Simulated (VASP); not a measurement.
# Mn (P6_3/mmc) in VASP: notebook, part 3 of 3

VASP 6.6.1. Earlier steps stand in the parts before.

## 5. Single point, r2SCAN

This run uses another cell than the first one, of 10.42 Å³/atom.

POSCAR

```
Mn
1.0
    2.4596328281      0.0000000000      0.0000000000
   -1.2298164140      2.1301045132      0.0000000000
    0.0000000000      0.0000000000      7.9579876579
Mn
4
Direct
    1.0000000000      1.0000000000      0.0000000000
    1.0000000000      0.0000000000      0.5000000000
    0.3333333333      0.6666666667      0.2500000000
    0.6666666667      0.3333333333      0.7500000000
```

INCAR.step1

```
SYSTEM = Mn
ALGO = Normal ; EDIFF = 1E-4
ENCUT = 520 ; GGA = PE
ISMEAR = -1 ; LASPH = .True.
LCHARG = .False. ; LREAL = .False.
LWAVE = .True. ; NBANDS = 34
NELM = 80 ; PREC = Accurate
SIGMA = 0.1
```

INCAR.step2

```
SYSTEM = Mn
ALGO = Normal ; EDIFF = 1E-6
ENCUT = 520 ; ISIF = 2
ISMEAR = -1 ; ISTART = 1
LASPH = .True. ; LCHARG = .True.
LELF = .True. ; LMIXTAU = .True.
LREAL = .False. ; LVHAR = .True.
LWAVE = .False. ; METAGGA = R2SCAN
NBANDS = 34 ; NELM = 80
PREC = Accurate ; SIGMA = 0.1
```

KPOINTS

```
k-points
0
Gamma
  19 19 6
  0 0 0
```

Potentials or basis: VASP PAW PBE potentials, release 64 (Mn_pv).

Started as:

```bash
cat potpaw_PBE.64/Mn_pv/POTCAR > POTCAR
cp INCAR.step1 INCAR
mpirun -np 1 vasp_std > vasp.out
cp INCAR.step2 INCAR
mpirun -np 1 vasp_std > vasp.out
```

OUTCAR:

```text
SYSTEM = Mn
   EDIFF = 1E-6
   ENCUT = 520
   ISIF = 2
   ISMEAR = -1
   ISTART = 1
   LASPH = .True.
   LREAL = .False.
   METAGGA = R2SCAN
   NELM = 80
   PREC = Accurate

 ion  position               nearest neighbor table
   1  0.000  0.000  0.000-   3 2.44   4 2.44   4 2.44   3 2.44   4 2.44   3 2.44
   2  0.000  0.000  0.500-   3 2.44   4 2.44   4 2.44   3 2.44   4 2.44   3 2.44
   3  0.333  0.667  0.250-   1 2.44   2 2.44   1 2.44   2 2.44   1 2.44   2 2.44
   4  0.667  0.333  0.750-   1 2.44   2 2.44   1 2.44   2 2.44   1 2.44   2 2.44

  LATTYP: Found a hexagonal cell.
 ALAT       =     2.4596328281
 C/A-ratio  =     3.2354372437

  Lattice vectors:

 A1 = (   2.4596328281,   0.0000000000,   0.0000000000)
 A2 = (  -1.2298164140,   2.1301045132,   0.0000000000)
 A3 = (   0.0000000000,   0.0000000000,   7.9579876579)

Analysis of symmetry for initial positions (statically):
=====================================================================
 Subroutine PRICEL returns:
 Original cell was already a primitive cell.

 Routine SETGRP: Setting up the symmetry group for a
 hexagonal supercell.

 Subroutine GETGRP returns: Found 24 space group operations
 (whereof 12 operations were pure point group operations)
 out of a pool of 24 trial point group operations.

The static configuration has the point symmetry D_3d.
 The point group associated with its full space group is D_6h.

Analysis of symmetry for dynamics (positions and initial velocities):
=====================================================================
 Subroutine PRICEL returns:
 Original cell was already a primitive cell.

 Routine SETGRP: Setting up the symmetry group for a
 hexagonal supercell.

 Subroutine GETGRP returns: Found 24 space group operations
 (whereof 12 operations were pure point group operations)
 out of a pool of 24 trial point group operations.

The dynamic configuration has the point symmetry D_3d.
 The point group associated with its full space group is D_6h.

 Subroutine INISYM returns: Found 24 space group operations
 (whereof 12 operations are pure point group operations),
 and found     1 'primitive' translations

----------------------------------------------------------------------------------------

                                     Primitive cell

  volume of cell :      41.6941

  direct lattice vectors                    reciprocal lattice vectors
     2.459632828  0.000000000  0.000000000     0.406564748  0.234730266  0.000000000
    -1.229816414  2.130104513  0.000000000     0.000000000  0.469460533  0.000000000
     0.000000000  0.000000000  7.957987658     0.000000000  0.000000000  0.125659908

  length of vectors
     2.459632828  2.459632828  7.957987658     0.469460533  0.469460533  0.125659908

  position of ions in fractional coordinates (direct lattice)
     0.000000000  0.000000000  0.000000000
     0.000000000  0.000000000  0.500000000
     0.333333333  0.666666667  0.250000000
     0.666666667  0.333333333  0.750000000

  ion indices of the primitive-cell ions
   primitive index   ion index
                 1           1
                 2           2
                 3           3
                 4           4

----------------------------------------------------------------------------------------

 KPOINTS: k-points

Automatic generation of k-mesh.
 Grid dimensions read from file:
 generate k-points for:   19   19    6

 Generating k-lattice:

  Cartesian coordinates                     Fractional coordinates (reciprocal lattice)
     0.021398145  0.012354225  0.000000000     0.052631579  0.000000000  0.000000000
     0.000000000  0.024708449  0.000000000     0.000000000  0.052631579  0.000000000
     0.000000000  0.000000000  0.020943318     0.000000000  0.000000000  0.166666667

  Length of vectors
     0.024708449  0.024708449  0.020943318

  Shift w.r.t. Gamma in fractional coordinates (k-lattice)
     0.000000000  0.000000000  0.000000000

 Subroutine IBZKPT returns following result:
 ===========================================

 Found    160 irreducible k-points:

 Following reciprocal coordinates:
            Coordinates               Weight
  0.000000  0.000000  0.000000      1.000000
  0.052632 -0.000000  0.000000      6.000000
  0.105263 -0.000000  0.000000      6.000000
  0.157895  0.000000  0.000000      6.000000
  0.210526  0.000000  0.000000      6.000000
  0.263158  0.000000  0.000000      6.000000
[... 16 lines left out ...]
  0.263158  0.105263  0.000000     12.000000
  0.315789  0.105263  0.000000     12.000000
 [... further k-points ...]
   k-points           NKPTS =    160   k-points in BZ     NKDIM =    160   number of bands    NBANDS=     34
   number of dos      NEDOS =    301   number of ions     NIONS =      4
   total plane-waves  NPLWV =  19440
   dimension x,y,z NGX =    18 NGY =   18 NGZ =   60
   dimension x,y,z NGXF=    36 NGYF=   36 NGZF=  120
   ions per type =               4
   NGX,Y,Z   is equivalent  to a cutoff of  12.17, 12.17, 12.53 a.u.
   NGXF,Y,Z  is equivalent  to a cutoff of  24.33, 24.33, 25.07 a.u.
 SYSTEM =  Mn
   PREC   = accura    normal or accurate (medium, high low for compatibility)
   ISTART =      1    job   : 0-new  1-cont  2-samecut
   ICHARG =      0    charge: 1-file 2-atom 10-const
   ISPIN  =      1    spin polarized calculation?
   LNONCOLLINEAR =      F non collinear calculations
   LSORBIT =      F    spin-orbit coupling
   LASPH  =      T    aspherical Exc in radial PAW
   ENCUT  =  520.0 eV  38.22 Ry    6.18 a.u.   4.57  4.57 14.80*2*pi/ulx,y,z
   NELM   =     80;   NELMIN=  2; NELMDL=  0     # of ELM steps
   EDIFF  = 0.1E-05   stopping-criterion for ELM
   LREAL  =      F    real-space projection
[... 7 lines left out ...]
   TEBEG  =    0.0;   TEEND  =   0.0 temperature during run
   PSTRESS=    0.0 pullay stress
   NELECT =      52.0000    total number of electrons
   NUPDOWN=      -1.0000    fix difference up-down
   EMIN   =  10.00;   EMAX   =-10.00  energy-range for DOS
   EFERMI =   0.00;   METHOD = LEGACY
   ISMEAR =    -1;   SIGMA  =   0.10  broadening in eV -4-tet -1-fermi 0-gaus
   EFERMI_NEDOS =   21; number of points for ismear=-14 and -15
   IALGO  =     38    algorithm
   IMIX   =      4    mixing-type and parameters
     AMIX     =   0.40;   BMIX     =  1.00
     AMIX_MAG =   1.60;   BMIX_MAG =  1.00
  volume/ion in A,a.u.               =      10.42        70.34
  Fermi-wavevector in a.u.,A,eV,Ry     =   1.762183  3.330044 42.250044  3.105291
  Thomas-Fermi vector in A             =   2.830606
   LORBIT       =      0    0 simple, 1 ext, 2 COOP (PROOUT), +10 PAW based schemes
   METAGGA = R2SCAN    functional components
   LHFCALC =     F    Hartree Fock is set to
   AEXX    =    0.0000 exact exchange contribution
   IVDW    =     0    specifies the selected vdW correction
   LEPSILON=     F    determine dielectric tensor
   LRPA    =     F    only Hartree local field effects (RPA)
 non-spin polarized calculation
  energy-cutoff  :      520.00
  volume of cell :       41.69
 maximum number of plane-waves:      1151
   NGX =  9   NGY =  9   NGZ = 29

 number of electron      52.0000054 magnetization

 Free energy of the ion-electron system (eV)
  ---------------------------------------------------
  ext. energy  EPLUGINS =         0.00000000
  ---------------------------------------------------
  free energy    TOTEN  =       -57.17696354 eV

  energy without entropy =      -57.01779879  energy(sigma->0) =      -57.09738117

 E-fermi :  10.7824     XC(G=0): -15.6173

 val. band max:       10.7817810191   @ k =   0.1053   0.1053   0.1667
 cond. band min:      10.7852432379   @ k =   0.3158   0.1579   0.1667
 fundamental gap:      0.0034622188
 Fermi energy:        10.7824015055

 k-point     1 :       0.0000    0.0000    0.0000
  band No.  band energies     occupation
      1     -39.4541      2.00000
      2     -39.0479      2.00000
      3     -38.9802      2.00000
      4     -38.6821      2.00000
      5     -38.6820      2.00000
      6     -38.6254      2.00000
[... 26 lines left out ...]
     33      12.0400      0.00001
     34      12.0400      0.00001
[... 820 lines left out ...]
      4     -39.1454      2.00000
      5     -39.1163      2.00000
      6     -38.8808      2.00000
[... 26 lines left out ...]
     33      13.1438      0.00000
     34      13.9470      0.00000

 [... further k-points ...]

------------------------ aborting loop because EDIFF is reached ----------------------------------------

  FORCE on cell =-STRESS in cart. coord.  units (eV):
  Direction    XX          YY          ZZ          XY          YZ          ZX
  --------------------------------------------------------------------------------------
  -------------------------------------------------------------------------------------
  Total        0.0574564      0.0574564      0.1056785      0.0000000     -0.0000000      0.0000000
  in kB        2.2078744      2.2078744      4.0609037      0.0000000     -0.0000000      0.0000000
  external PRESSURE =       2.8255508 kB  Pullay stress =       0.0000000 kB

 VOLUME and BASIS-vectors are now :
 -----------------------------------------------------------------------------
  energy-cutoff  :      520.00
  volume of cell :       41.69
      direct lattice vectors                 reciprocal lattice vectors
     2.459632828  0.000000000  0.000000000     0.406564748  0.234730266  0.000000000
    -1.229816414  2.130104513  0.000000000     0.000000000  0.469460533  0.000000000
     0.000000000  0.000000000  7.957987658     0.000000000  0.000000000  0.125659908

 POSITION                                       TOTAL-FORCE (eV/Angst)
 -----------------------------------------------------------------------------------
      0.00000      0.00000      0.00000         0.000000      0.000000      0.000000
      0.00000      0.00000      3.97899         0.000000      0.000000      0.000000
     -0.00000      1.42007      1.98950        -0.000000     -0.000000      0.000000
      1.22982      0.71003      5.96849         0.000000      0.000000     -0.000000
 -----------------------------------------------------------------------------------
    total drift:                                0.000000     -0.000000      0.000000

  FREE ENERGIE OF THE ION-ELECTRON SYSTEM (eV)
  ---------------------------------------------------
  free  energy   TOTEN  =       -57.1769635440 eV

  energy  without entropy=      -57.0177987944  energy(sigma->0) =      -57.09738117
```

Wall time 11 min (1 thread of Intel Xeon Platinum 8375C at 2.90GHz (Ice Lake), shared host); peak memory 0.28 GiB.

What came out:

```yaml
Free_energy: -57.1770 eV
Pressure: 0.3 GPa
Band_gap_on_the_k_mesh: zero (bands 26 and 27 overlap by 2.08 eV)
```

Caveat: the PAW data sets were made with another functional, which shifts forces and pressure a little; the run has no spin polarisation.

## 6. Single point, r2SCAN, collinear spin, antiferromagnetic start

This run uses another cell than the first one, of 14.74 Å³/atom.

POSCAR

```
Mn
1.0
    2.8263159570      0.0000000000      0.0000000000
   -1.4131579785      2.4476614179      0.0000000000
    0.0000000000      0.0000000000      8.5251368909
Mn
4
Direct
    0.0000000000      1.0000000000      1.0000000000
    0.0000000000      1.0000000000      0.5000000000
    0.3333333333      0.6666666667      0.2500000000
    0.6666666667      0.3333333333      0.7500000000
```

INCAR.step1

```
PREC = Accurate
ENCUT = 520
ISMEAR = -1
SIGMA = 0.05
LREAL = False
LASPH = True
NELM = 150
ISPIN = 2
MAGMOM = 3.677 3.677 -3.689 -3.689
LMAXMIX = 4
NBANDS = 38
GGA = PE
ALGO = Normal
EDIFF = 1E-4
LWAVE = True
LCHARG = False
```

INCAR.step2

```
PREC = Accurate
ENCUT = 520
EDIFF = 1E-6
ISMEAR = -1
SIGMA = 0.05
LREAL = False
LASPH = True
NELM = 150
ALGO = Normal
ISIF = 2
LWAVE = False
LCHARG = False
ISPIN = 2
MAGMOM = 3.677 3.677 -3.689 -3.689
LORBIT = 11
LMAXMIX = 4
METAGGA = R2SCAN
LMIXTAU = True
NBANDS = 38
ISTART = 1
```

KPOINTS

```
regular mesh
0
Gamma
  17 17 5
```

Potentials or basis: VASP PAW PBE potentials, release 64 (Mn_pv).

Started as:

```bash
cat potpaw_PBE.64/Mn_pv/POTCAR > POTCAR
cp INCAR.step1 INCAR
mpirun -np 1 vasp_std > vasp.out
cp INCAR.step2 INCAR
mpirun -np 1 vasp_std > vasp.out
```

OUTCAR:

```text
PREC = Accurate
   ENCUT = 520
   EDIFF = 1E-6
   ISMEAR = -1
   LREAL = False
   LASPH = True
   NELM = 150
   ISIF = 2
   ISPIN = 2
   LORBIT = 11
   METAGGA = R2SCAN
   ISTART = 1

 ion  position               nearest neighbor table
   1  0.000  0.000  0.000-   3 2.68   4 2.68   4 2.68   3 2.68   4 2.68   3 2.68
   2  0.000  0.000  0.500-   3 2.68   4 2.68   4 2.68   3 2.68   4 2.68   3 2.68
   3  0.333  0.667  0.250-   1 2.68   2 2.68   1 2.68   2 2.68   1 2.68   2 2.68
   4  0.667  0.333  0.750-   1 2.68   2 2.68   1 2.68   2 2.68   1 2.68   2 2.68

  LATTYP: Found a hexagonal cell.
 ALAT       =     2.8263159570
 C/A-ratio  =     3.0163424828

  Lattice vectors:

 A1 = (   2.8263159570,   0.0000000000,   0.0000000000)
 A2 = (  -1.4131579785,   2.4476614179,   0.0000000000)
 A3 = (   0.0000000000,   0.0000000000,   8.5251368909)

Analysis of symmetry for initial positions (statically):
[... 2176 lines left out ...]

 [... further k-points ...]

------------------------ aborting loop because EDIFF is reached ----------------------------------------

  FORCE on cell =-STRESS in cart. coord.  units (eV):
  Direction    XX          YY          ZZ          XY          YZ          ZX
  --------------------------------------------------------------------------------------
  -------------------------------------------------------------------------------------
  Total        0.1361141      0.1361141      0.2066655     -0.0000000      0.0000000      0.0000000
  in kB        3.6977744      3.6977744      5.6144241     -0.0000000      0.0000000      0.0000000
  external PRESSURE =       4.3366576 kB  Pullay stress =       0.0000000 kB

 VOLUME and BASIS-vectors are now :
 -----------------------------------------------------------------------------
  energy-cutoff  :      520.00
  volume of cell :       58.98
      direct lattice vectors                 reciprocal lattice vectors
     2.826315957  0.000000000  0.000000000     0.353817484  0.204276619  0.000000000
    -1.413157978  2.447661418  0.000000000     0.000000000  0.408553239  0.000000000
     0.000000000  0.000000000  8.525136891     0.000000000  0.000000000  0.117300169

 POSITION                                       TOTAL-FORCE (eV/Angst)
 -----------------------------------------------------------------------------------
      0.00000      0.00000      0.00000         0.000000      0.000000      0.000000
      0.00000      0.00000      4.26257         0.000000      0.000000      0.000000
     -0.00000      1.63177      2.13128        -0.000000      0.000000     -0.000000
      1.41316      0.81589      6.39385         0.000000      0.000000      0.000000
 -----------------------------------------------------------------------------------
    total drift:                               -0.000000      0.000000     -0.000000

  FREE ENERGIE OF THE ION-ELECTRON SYSTEM (eV)
  ---------------------------------------------------
  free  energy   TOTEN  =       -58.7775739711 eV

  energy  without entropy=      -58.7629095366  energy(sigma->0) =      -58.77024175

 total charge

# of ion       s       p       d       tot
------------------------------------------
    1        0.374   6.287   4.896  11.558
    2        0.374   6.287   4.896  11.558
    3        0.379   6.286   4.896  11.561
    4        0.379   6.286   4.896  11.561
--------------------------------------------------
tot          1.506  25.147  19.585  46.238

 magnetization (x)

# of ion       s       p       d       tot
------------------------------------------
    1        0.024   0.055   3.607   3.687
    2        0.024   0.055   3.607   3.687
    3       -0.029  -0.059  -3.606  -3.695
    4       -0.029  -0.059  -3.606  -3.695
--------------------------------------------------
tot         -0.010  -0.008   0.002  -0.015
```

OUTCAR.step1:

```text
PREC = Accurate
   ENCUT = 520
   ISMEAR = -1
   LREAL = False
   LASPH = True
   NELM = 150
[... 2222 lines left out ...]
      0.00000      0.00000      4.26257        -0.000000      0.000000      0.000000
     -0.00000      1.63177      2.13128         0.000000      0.000000      0.000000
      1.41316      0.81589      6.39385        -0.000000      0.000000     -0.000000
 -----------------------------------------------------------------------------------
    total drift:                               -0.000000      0.000000     -0.000000

  FREE ENERGIE OF THE ION-ELECTRON SYSTEM (eV)
  ---------------------------------------------------
  free  energy   TOTEN  =       -34.4916243162 eV

  energy  without entropy=      -34.4434369524  energy(sigma->0) =      -34.46753063
```

Run time: 36 min. Hardware: 1 thread of Oxide Virtual Turin-like, shared host; peak memory 0.39 GiB.

Results:

```yaml
Free_energy: -58.7776 eV
Pressure: 0.4 GPa
Band_gap_on_the_k_mesh: zero (filled and empty bands overlap)
Net_moment: -0.03 μB per cell
Site_moments: Mn +3.69, -3.69 (each value once) μB
Valence_electrons_inside_the_program's_atomic_spheres: Mn 11.56
```

Levels at points of the mesh, in eV from the Fermi level:
Spin up:
| k point | band 22 | band 23 | band 24 | band 25 | band 26 | band 27 | band 28 | band 29 | band 30 | band 31 |
| --- | --- | --- | --- | --- | --- | --- | --- | --- | --- | --- |
| (0.00, 0.00, 0.00) | -2.61 | -2.61 | -2.58 | -2.58 | -0.37 | -0.17 | 0.59 | 1.28 | 1.28 | 1.50 |
Spin down:
| k point | band 24 | band 25 | band 26 | band 27 | band 28 | band 29 |
| --- | --- | --- | --- | --- | --- | --- |
| (0.00, 0.00, 0.00) | -2.52 | -2.52 | -0.33 | -0.24 | 0.62 | 1.20 |

Caveat: the PAW data sets were made with another functional, which shifts forces and pressure a little.

## 7. Overview

```tsv
spin	cell	k mesh	smearing	gap on the mesh (eV)	pressure (GPa)
off	a = 2.492, b = 2.492, c = 8.063 Å, angles 90.0, 90.0, 120.0°, 4 atoms	16 × 16 × 5	fermi-dirac 0.1 eV	none	-10.7
off	a = 2.524, b = 2.524, c = 8.165 Å, angles 90.0, 90.0, 120.0°, 4 atoms	16 × 16 × 5	fermi-dirac 0.1 eV	none	-19.7
off	a = 2.554, b = 2.554, c = 8.264 Å, angles 90.0, 90.0, 120.0°, 4 atoms	16 × 16 × 5	fermi-dirac 0.1 eV	none	-26.9
off	a = 2.460, b = 2.460, c = 7.958 Å, angles 90.0, 90.0, 120.0°, 4 atoms	19 × 19 × 6	fermi-dirac 0.1 eV	none	0.3
collinear, antiferromagnetic start	a = 2.826, b = 2.826, c = 8.525 Å, angles 90.0, 90.0, 120.0°, 4 atoms	17 × 17 × 5	fermi-dirac 0.05 eV	none	0.4
```

Alike in all rows: task single point; level r2SCAN; potentials or basis VASP PAW PBE potentials, release 64 (Mn_pv); cutoff (eV) 520.

Caveats: the PAW data sets were made with another functional, which shifts forces and pressure a little; the cell stands under tension (at least some runs).

Total energies depend on the potentials used, so only differences within one code and one set of settings carry meaning.
